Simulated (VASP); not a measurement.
Here is a VASP 6.6.1 calculation.

POSCAR

```
BeTe
1.0
    0.0289933921      2.8286236224      2.8286236224
    2.8286236224      0.0289933921      2.8286236224
    2.8576170145      2.8576170145      0.0000000000
Be Te
1 1
Direct
    0.0011250289      0.0011250289     -0.0011250289
    0.2488749711      0.2488749711      0.2511250289
```

The input INCAR.step1:

```
SYSTEM = BeTe
PREC = Accurate
ENCUT = 660
ISMEAR = 0
SIGMA = 0.01
LREAL = .FALSE.
LASPH = .TRUE.
NELM = 120
NBANDS = 11
GGA = PE
ALGO = Normal
EDIFF = 1E-5
LWAVE = .TRUE.
LCHARG = .FALSE.
GGA_COMPAT = .FALSE.
```

File INCAR.step2:

```
SYSTEM = BeTe
PREC = Accurate
ENCUT = 660
EDIFF = 1E-6
ISMEAR = 0
SIGMA = 0.01
LREAL = .FALSE.
LASPH = .TRUE.
NELM = 120
ALGO = Normal
ISIF = 2
LWAVE = .FALSE.
LCHARG = .FALSE.
METAGGA = R2SCAN
LMIXTAU = .TRUE.
NBANDS = 11
ISTART = 1
GGA_COMPAT = .FALSE.
```

KPOINTS

```
Automatic mesh
0
G
  8 8 8
  0 0 0
```

Potentials or basis: VASP PAW PBE potentials, release 64 (Be, Te).

Launch:

```console
$ cat potpaw_PBE.64/Be/POTCAR potpaw_PBE.64/Te/POTCAR > POTCAR
$ cp INCAR.step1 INCAR
$ mpirun -np 1 vasp_std > vasp.out
$ cp INCAR.step2 INCAR
$ mpirun -np 1 vasp_std > vasp.out
```

Q: Predict the pressure.

A: 0.2 GPa.

Q: Predict the band gap on the k mesh.

A: 2.26 eV (least direct gap 3.85 eV).

Stress tensor (GPa, compression positive):
```
 0.20 -1.08  0.00
-1.08  0.20  0.00
 0.00  0.00  0.17
```

Caveat: the cell differs from its parent crystal (shear xy strain +2.0%); the PAW data sets were made with another functional, which shifts forces and pressure a little; spin-orbit coupling is left out, which moves the levels of the heavy elements. A k mesh can miss the band edges.

Cost: the r2SCAN single point behind this (2 atoms in its input) took 6.1 min (wall time) on one MPI rank of Intel Xeon 8259CL. The host was shared with other jobs.
